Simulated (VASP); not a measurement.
# Ni3Hg (Pm-3m) in VASP: further runs

The runs below take Ni3Hg through single point, with PBEsol.

Program: VASP 6.6.1. These are calculated values, not measurements. Logs are shortened: lines on timing, memory, paths and dates and some standing lists are left out, and cuts for length are marked.

### Step 1. The cell of the first run

The structure is cubic, space group Pm-3m (No. 221). The conventional cell has a = 3.642 Å, b = 3.642 Å, c = 3.642 Å, α = 90.00°, β = 90.00°, γ = 90.00°. Ni (site symmetry 4/mmm) has 8 Ni at 2.58 Å and 4 Hg at 2.58 Å within 3.4 Å. Within 3.4 Å of Hg (site symmetry m-3m) lie 12 Ni at 2.58 Å.

### Step 2. Single point, PBEsol, collinear spin, ferromagnetic start

Contents of INCAR:

```
SYSTEM = Ni3Hg
PREC = Accurate
ENCUT = 690
EDIFF = 1E-6
ISMEAR = -1
SIGMA = 0.1
LREAL = .FALSE.
LASPH = .TRUE.
NELM = 200
ALGO = Normal
ISIF = 2
LWAVE = .FALSE.
LCHARG = .TRUE.
ISPIN = 2
MAGMOM = 1.5 1.5 1.5 0
LORBIT = 11
LMAXMIX = 4
GGA = PS
LELF = .TRUE.
LVHAR = .TRUE.
NBANDS = 49
GGA_COMPAT = .FALSE.
```

Contents of KPOINTS:

```
Automatic mesh
0
G
  6 6 6
  0 0 0
```

Contents of POSCAR:

```
Ni3Hg
1.0
    3.6422585938      0.0000000000      0.0000000000
    0.0000000000      3.6422585938      0.0000000000
    0.0000000000      0.0000000000      3.6422585938
Ni Hg
3 1
Direct
    0.0000000000      0.5000000000      0.5000000000
    0.5000000000      0.0000000000      0.5000000000
    0.5000000000      0.5000000000      0.0000000000
    0.0000000000      0.0000000000      0.0000000000
```

Potentials or basis: VASP PAW PBE potentials, release 64 (Ni_sv_GW, Hg_sv_GW).

Launch:

```
> cat potpaw_PBE.64/Ni_sv_GW/POTCAR potpaw_PBE.64/Hg_sv_GW/POTCAR > POTCAR
> mpirun -np 1 vasp_std > vasp.out
```

OUTCAR:

```text
SYSTEM = Ni3Hg
   PREC = Accurate
   ENCUT = 690
   EDIFF = 1E-6
   ISMEAR = -1
   LREAL = .FALSE.
   LASPH = .TRUE.
   NELM = 200
   ISIF = 2
   ISPIN = 2
   LORBIT = 11
   GGA = PS

 ion  position               nearest neighbor table
   1  0.000  0.500  0.500-   2 2.58   3 2.58   4 2.58   3 2.58   4 2.58   2 2.58   4 2.58   4 2.58
                             2 2.58   3 2.58   3 2.58   2 2.58
   2  0.500  0.000  0.500-   1 2.58   3 2.58   4 2.58   3 2.58   4 2.58   1 2.58   3 2.58   3 2.58
                             1 2.58   4 2.58   4 2.58   1 2.58
   3  0.500  0.500  0.000-   1 2.58   2 2.58   4 2.58   1 2.58   2 2.58   2 2.58   4 2.58   2 2.58
                             1 2.58   4 2.58   1 2.58   4 2.58
   4  0.000  0.000  0.000-   1 2.58   2 2.58   3 2.58   1 2.58   2 2.58   1 2.58   3 2.58   1 2.58
                             2 2.58   3 2.58   2 2.58   3 2.58

  LATTYP: Found a simple cubic cell.
 ALAT       =     3.6422585938

  Lattice vectors:

 A1 = (   3.6422585938,   0.0000000000,   0.0000000000)
 A2 = (   0.0000000000,   3.6422585938,   0.0000000000)
 A3 = (   0.0000000000,   0.0000000000,   3.6422585938)

Analysis of symmetry for initial positions (statically):
=====================================================================
 Subroutine PRICEL returns:
 Original cell was already a primitive cell.

 Routine SETGRP: Setting up the symmetry group for a
 simple cubic supercell.

 Subroutine GETGRP returns: Found 48 space group operations
 (whereof 48 operations were pure point group operations)
 out of a pool of 48 trial point group operations.

The static configuration has the point symmetry O_h .

Analysis of symmetry for dynamics (positions and initial velocities):
=====================================================================
 Subroutine PRICEL returns:
 Original cell was already a primitive cell.

 Routine SETGRP: Setting up the symmetry group for a
 simple cubic supercell.

 Subroutine GETGRP returns: Found 48 space group operations
 (whereof 48 operations were pure point group operations)
 out of a pool of 48 trial point group operations.

The dynamic configuration has the point symmetry O_h .

Analysis of structural, dynamic, and magnetic symmetry:
=====================================================================
 Subroutine PRICEL returns:
 Original cell was already a primitive cell.

 Routine SETGRP: Setting up the symmetry group for a
 simple cubic supercell.

 Subroutine GETGRP returns: Found 48 space group operations
 (whereof 48 operations were pure point group operations)
 out of a pool of 48 trial point group operations.

The overall configuration has the point symmetry O_h .

 Subroutine INISYM returns: Found 48 space group operations
 (whereof 48 operations are pure point group operations),
 and found     1 'primitive' translations

----------------------------------------------------------------------------------------

                                     Primitive cell

  volume of cell :      48.3184

  direct lattice vectors                    reciprocal lattice vectors
     3.642258594  0.000000000  0.000000000     0.274554915  0.000000000  0.000000000
     0.000000000  3.642258594  0.000000000     0.000000000  0.274554915  0.000000000
     0.000000000  0.000000000  3.642258594     0.000000000  0.000000000  0.274554915

  length of vectors
     3.642258594  3.642258594  3.642258594     0.274554915  0.274554915  0.274554915

  position of ions in fractional coordinates (direct lattice)
     0.000000000  0.500000000  0.500000000
     0.500000000  0.000000000  0.500000000
     0.500000000  0.500000000  0.000000000
     0.000000000  0.000000000  0.000000000

  ion indices of the primitive-cell ions
   primitive index   ion index
                 1           1
                 2           2
                 3           3
                 4           4

----------------------------------------------------------------------------------------

 KPOINTS: Automatic mesh
[... 24 lines left out ...]
            Coordinates               Weight
  0.000000  0.000000  0.000000      1.000000
  0.166667  0.000000  0.000000      6.000000
  0.333333  0.000000  0.000000      6.000000
  0.500000  0.000000  0.000000      3.000000
  0.166667  0.166667  0.000000     12.000000
  0.333333  0.166667  0.000000     24.000000
[... 12 lines left out ...]
  0.500000  0.500000  0.333333      6.000000
  0.500000  0.500000  0.500000      1.000000
   k-points           NKPTS =     20   k-points in BZ     NKDIM =     20   number of bands    NBANDS=     49
   number of dos      NEDOS =    301   number of ions     NIONS =      4
   total plane-waves  NPLWV =  32768
   dimension x,y,z NGX =    32 NGY =   32 NGZ =   32
   dimension x,y,z NGXF=    64 NGYF=   64 NGZF=   64
   ions per type =               3   1
   NGX,Y,Z   is equivalent  to a cutoff of  14.61, 14.61, 14.61 a.u.
   NGXF,Y,Z  is equivalent  to a cutoff of  29.21, 29.21, 29.21 a.u.
 SYSTEM =  Ni3Hg
   PREC   = accura    normal or accurate (medium, high low for compatibility)
   ISTART =      0    job   : 0-new  1-cont  2-samecut
   ICHARG =      2    charge: 1-file 2-atom 10-const
   ISPIN  =      2    spin polarized calculation?
   LNONCOLLINEAR =      F non collinear calculations
   LSORBIT =      F    spin-orbit coupling
   LASPH  =      T    aspherical Exc in radial PAW
   ENCUT  =  690.0 eV  50.71 Ry    7.12 a.u.   7.80  7.80  7.80*2*pi/ulx,y,z
   NELM   =    200;   NELMIN=  2; NELMDL= -5     # of ELM steps
   EDIFF  = 0.1E-05   stopping-criterion for ELM
   LREAL  =      F    real-space projection
   EDIFFG = 0.1E-04   stopping-criterion for IOM
   NSW    =      0    number of steps for IOM
   IBRION =     -1    ionic relax: 0-MD 1-quasi-New 2-CG
   NFREE  =      0    steps in history (QN), initial steepest desc. (CG)
   ISIF   =      2    stress and relaxation
   ISYM   =      2    0-nonsym 1-usesym 2-fastsym
   POTIM  = 0.5000    time-step for ionic-motion
   TEBEG  =    0.0;   TEEND  =   0.0 temperature during run
   PSTRESS=    0.0 pullay stress
   NELECT =      74.0000    total number of electrons
   NUPDOWN=      -1.0000    fix difference up-down
   EMIN   =  10.00;   EMAX   =-10.00  energy-range for DOS
   EFERMI =   0.00;   METHOD = LEGACY
   ISMEAR =    -1;   SIGMA  =   0.10  broadening in eV -4-tet -1-fermi 0-gaus
   EFERMI_NEDOS =   21; number of points for ismear=-14 and -15
   IALGO  =     38    algorithm
   IMIX   =      4    mixing-type and parameters
     AMIX     =   0.40;   BMIX     =  1.00
     AMIX_MAG =   1.60;   BMIX_MAG =  1.00
  volume/ion in A,a.u.               =      12.08        81.52
  Fermi-wavevector in a.u.,A,eV,Ry     =   1.887041  3.565990 48.449299  3.560923
  Thomas-Fermi vector in A             =   2.929170
   LORBIT       =     11    0 simple, 1 ext, 2 COOP (PROOUT), +10 PAW based schemes
   GGA     = PS    functional components
   LHFCALC =     F    Hartree Fock is set to
   AEXX    =    0.0000 exact exchange contribution
   IVDW    =     0    specifies the selected vdW correction
   LEPSILON=     F    determine dielectric tensor
   LRPA    =     F    only Hartree local field effects (RPA)
 spin polarized calculation
  energy-cutoff  :      690.00
  volume of cell :       48.32
 maximum number of plane-waves:      2008
 NGX is ok and might be reduce to    32

 number of electron      74.0000092 magnetization       0.7999512

 number of electron      74.0000082 magnetization      -0.9727031

 Free energy of the ion-electron system (eV)
  ---------------------------------------------------
  ext. energy  EPLUGINS =         0.00000000
  ---------------------------------------------------
  free energy    TOTEN  =       -21.19852598 eV

  energy without entropy =      -21.03107220  energy(sigma->0) =      -21.11479909

 E-fermi :   8.6575     XC(G=0): -14.0789

 val. band max:        8.6498624986   @ k =   0.5000   0.5000   0.3333
 cond. band min:       8.6590567675   @ k =   0.3333   0.3333   0.1667
 fundamental gap:      0.0091942689
 Fermi energy:         8.6574725516

 spin component 1

 k-point     1 :       0.0000    0.0000    0.0000
  band No.  band energies     occupation
      1    -107.0025      1.00000
      2     -93.6604      1.00000
      3     -93.6370      1.00000
      4     -93.6370      1.00000
      5     -55.2918      1.00000
      6     -55.2918      1.00000
[... 1029 lines left out ...]
     48      28.0121      0.00000
     49      28.6984      0.00000
 Fermi energy:         8.6574725516

 spin component 2

 k-point     1 :       0.0000    0.0000    0.0000
  band No.  band energies     occupation
      1    -107.0055      1.00000
      2     -94.0718      1.00000
      3     -94.0487      1.00000
      4     -94.0487      1.00000
      5     -55.3008      1.00000
      6     -55.3008      1.00000
[... 1029 lines left out ...]
     48      28.0886      0.00000
     49      28.6590      0.00000

------------------------ aborting loop because EDIFF is reached ----------------------------------------

  FORCE on cell =-STRESS in cart. coord.  units (eV):
  Direction    XX          YY          ZZ          XY          YZ          ZX
  --------------------------------------------------------------------------------------
  -------------------------------------------------------------------------------------
  Total        2.1177820      2.1177820      2.1177820      0.0000000      0.0000000     -0.0000000
  in kB       70.2230203     70.2230203     70.2230203      0.0000000      0.0000000     -0.0000000
  external PRESSURE =      70.2230203 kB  Pullay stress =       0.0000000 kB

 VOLUME and BASIS-vectors are now :
 -----------------------------------------------------------------------------
  energy-cutoff  :      690.00
  volume of cell :       48.32
      direct lattice vectors                 reciprocal lattice vectors
     3.642258594  0.000000000  0.000000000     0.274554915  0.000000000  0.000000000
     0.000000000  3.642258594  0.000000000     0.000000000  0.274554915  0.000000000
     0.000000000  0.000000000  3.642258594     0.000000000  0.000000000  0.274554915

 POSITION                                       TOTAL-FORCE (eV/Angst)
 -----------------------------------------------------------------------------------
      0.00000      1.82113      1.82113         0.000000      0.000000      0.000000
      1.82113      0.00000      1.82113         0.000000      0.000000      0.000000
      1.82113      1.82113      0.00000         0.000000      0.000000      0.000000
      0.00000      0.00000      0.00000         0.000000      0.000000      0.000000
 -----------------------------------------------------------------------------------
    total drift:                                0.000000     -0.000000     -0.000000

  FREE ENERGIE OF THE ION-ELECTRON SYSTEM (eV)
  ---------------------------------------------------
  free  energy   TOTEN  =       -21.1985259758 eV

  energy  without entropy=      -21.0310721972  energy(sigma->0) =      -21.11479909

 total charge

# of ion       s       p       d       f       tot
--------------------------------------------------
    1        2.212   6.262   7.884   0.004  16.362
    2        2.212   6.262   7.884   0.004  16.362
    3        2.212   6.262   7.884   0.004  16.362
    4        2.564   6.803   8.770   0.039  18.175
--------------------------------------------------
tot          9.200  25.588  32.421   0.051  67.261

 magnetization (x)

# of ion       s       p       d       f       tot
--------------------------------------------------
    1       -0.000   0.003  -0.343   0.000  -0.340
    2       -0.000   0.003  -0.343   0.000  -0.340
    3       -0.000   0.003  -0.343   0.000  -0.340
    4       -0.000   0.016  -0.007   0.001   0.010
--------------------------------------------------
tot         -0.001   0.024  -1.034   0.001  -1.011
```

It took 2.9 min on 1 thread of Intel Xeon Platinum 8488C (Sapphire Rapids), shared host; peak memory 0.29 GiB.

What came out:

| Property | Result |
| --- | --- |
| Free energy | -21.1985 eV |
| Pressure | 7.0 GPa |
| Net moment | -0.97 μB per cell |
| Site moments | Ni -0.34; Hg +0.01 μB |
| Valence electrons inside the program's atomic spheres | Ni 16.36; Hg 18.18 |

Caveat: the cell stands under pressure; the PAW data sets were made with another functional, which shifts forces and pressure a little; spin-orbit coupling is left out, which moves the levels of the heavy elements.

### Step 3. Single point, PBEsol, collinear spin, ferromagnetic start

This run uses another cell than the first one, of 12.43 Å³/atom.

Contents of INCAR:

```
SYSTEM = Ni3Hg
  ALGO = Normal
  EDIFF = 1E-6
  ENCUT = 690
  GGA = PS
  GGA_COMPAT = .False.
  ISIF = 2
  ISMEAR = -1
  ISPIN = 2
  LASPH = .True.
  LCHARG = .False.
  LMAXMIX = 4
  LORBIT = 11
  LREAL = .False.
  LWAVE = .False.
  MAGMOM = 1.5 1.5 1.5 0
  NBANDS = 49
  NELM = 200
  PREC = Accurate
  SIGMA = 0.1
```

Contents of KPOINTS:

```
k-points
0
Gamma
  6 6 6
  0 0 0
```

Contents of POSCAR:

```
Ni3Hg
1.0
    3.6771148609      0.0000000000      0.0000000000
    0.0000000000      3.6771148609      0.0000000000
    0.0000000000      0.0000000000      3.6771148609
Ni Hg
3 1
Direct
    0.0000000000      0.5000000000      0.5000000000
    0.5000000000      0.0000000000      0.5000000000
    0.5000000000      0.5000000000      0.0000000000
    0.0000000000      0.0000000000      0.0000000000
```

Potentials or basis: VASP PAW PBE potentials, release 64 (Ni_sv_GW, Hg_sv_GW).

Launch:

```
> cat potpaw_PBE.64/Ni_sv_GW/POTCAR potpaw_PBE.64/Hg_sv_GW/POTCAR > POTCAR
> mpirun -np 1 vasp_std > vasp.out
```

Wall time 3.7 min (1 thread of AMD EPYC 7R43 (Zen 3), shared host); peak memory 0.27 GiB.

It converged, with:

- Free energy: -21.2429 eV
- Pressure: 1.1 GPa
- Net moment: -1.01 μB per cell
- Site moments: Ni -0.36; Hg +0.01 μB
- Valence electrons inside the program's atomic spheres: Ni 16.34; Hg 18.13

Levels at points of the mesh, in eV from the Fermi level:
Spin up:
| k point | band 32 | band 33 | band 34 | band 35 | band 36 | band 37 | band 38 | band 39 | band 40 | band 41 |
| --- | --- | --- | --- | --- | --- | --- | --- | --- | --- | --- |
| (0.00, 0.00, 0.00) | -0.22 | -0.22 | 0.05 | 0.31 | 0.31 | 0.31 | 1.34 | 1.34 | 1.34 | 6.78 |
| (0.50, 0.00, 0.00) | -0.85 | -0.83 | -0.83 | -0.76 | -0.48 | -0.27 | 0.31 | 6.35 | 6.35 | 7.24 |
| (0.50, 0.50, 0.00) | -1.02 | -0.99 | -0.99 | -0.73 | -0.52 | 0.39 | 0.64 | 1.11 | 1.11 | 10.07 |
| (0.50, 0.50, 0.50) | -0.51 | -0.44 | -0.44 | -0.44 | -0.41 | -0.41 | 0.11 | 0.11 | 0.11 | 3.07 |
Spin down:
```
           k point  band 35  band 36  band 37  band 38  band 39  band 40  band 41  band 42
(0.00, 0.00, 0.00)    -0.18    -0.18    -0.18     1.34     1.34     1.34     6.65     8.48
(0.50, 0.00, 0.00)    -1.08    -0.76    -0.59    -0.17     6.24     6.24     7.17     7.17
(0.50, 0.50, 0.00)    -1.03    -0.98     0.14     0.48     0.75     0.75     9.94    10.04
(0.50, 0.50, 0.50)    -0.71    -0.71    -0.50    -0.32    -0.32    -0.32     2.87     5.02
```

Caveat: the PAW data sets were made with another functional, which shifts forces and pressure a little; spin-orbit coupling is left out, which moves the levels of the heavy elements.
